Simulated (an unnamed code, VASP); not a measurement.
## Hf in VASP and in the unnamed code

INCAR

```
ALGO     = Normal         # electronic algorithm
EDIFF    = 1E-7           # SCF threshold, eV
ENCUT    = 520            # plane-wave cutoff, eV
GGA      = PS             # functional
ISIF     = 2              # what is computed and relaxed
ISMEAR   = -1             # smearing method
LASPH    = True           # aspherical terms in the spheres
LCHARG   = False          # write CHGCAR
LREAL    = False          # projectors in reciprocal space
LWAVE    = False          # write WAVECAR
NBANDS   = 11             # bands
NELM     = 100            # most SCF steps
PREC     = Accurate       # precision mode
SIGMA    = 0.03           # smearing width, eV
```

The input KPOINTS:

```
k-points
0
Gamma
  16 16 16
```

File POSCAR:

```
Hf
1.0
    0.0000000000      2.2644000000      2.2200000000
    2.2644000000      0.0000000000      2.2200000000
    2.2644000000      2.2644000000      0.0000000000
Hf
1
Direct
    0.0000000000      0.0000000000      0.0000000000
```

Input for the unnamed code:

```yaml
crystal:
  lattice:
    - [0.0, 2.2644, 2.22]
    - [2.2644, 0.0, 2.22]
    - [2.2644, 2.2644, 0.0]
  atoms:
    - { symbol: Hf, position: [0.0, 0.0, 0.0] }
kpoints:
  mp_grid: { grid: [16, 16, 16] }
  band_path:
    path:
      - [0.0, 0.0, 0.0]
      - [0.0, 0.5, 0.5]
      - [0.25, 0.75, 0.5]
      - [0.0, 0.5, 0.0]
      - [0.0, 0.0, 0.0]
      - [0.5, 0.5, 0.0]
      - [0.38005, 0.61995, 0.0]
      - [-0.38005, 0.38005, 0.0]
      - [0.0, 0.0, 0.0]
    npoints: 5
scf:
  occupations: { method: fermi_dirac, width: 0.03 }
hamiltonian:
  xc: pbesol
  pseudopotentials: { kind: all_electron, lapw: { basis_error: 0.00025 } }
output:
  forces: true
  stress: true
  eigenvalues: true
```

Change from the starting cell: equal xx and yy strain of +2 %.

Alike in both runs: task single point; functional PBEsol; k mesh 16 × 16 × 16; occupations fermi-dirac, width 0.03 eV; no spin polarisation.

```csv
,VASP,unnamed code
version,VASP 6.6.1,unnamed code
potentials or method,"VASP PAW PBE potentials, release 64 (Hf_pv), cutoff 520 eV","all-electron LAPW, scalar-relativistic"
```

|  | VASP | unnamed code | unnamed code less VASP |
| --- | --- | --- | --- |
| pressure (GPa) | -5.7 | -5.3 | +0.42 |
| traceless stress, the component that is largest in VASP (GPa) | 0.32 | 0.31 | -0.012 |

VASP's potentials were made for PBE, not for PBEsol. The unnamed code ran all-electron here, and VASP with PAW potentials.

Spin-orbit coupling is off throughout.

How long it took:

- unnamed code: 33 s of wall time on 1 thread of an Intel Xeon 6975P-C (Granite Rapids), started by `dft run input.yaml --threads 1 --pin off --max-ram 3072MiB --backend cpu --events-out ev --progress --plain --runs-dir out`.

Each time is that of a single run on a host shared with other jobs, which can slow it. A time includes anything else that the run computed. The unnamed code was a development build. These times show the scale of the cost.
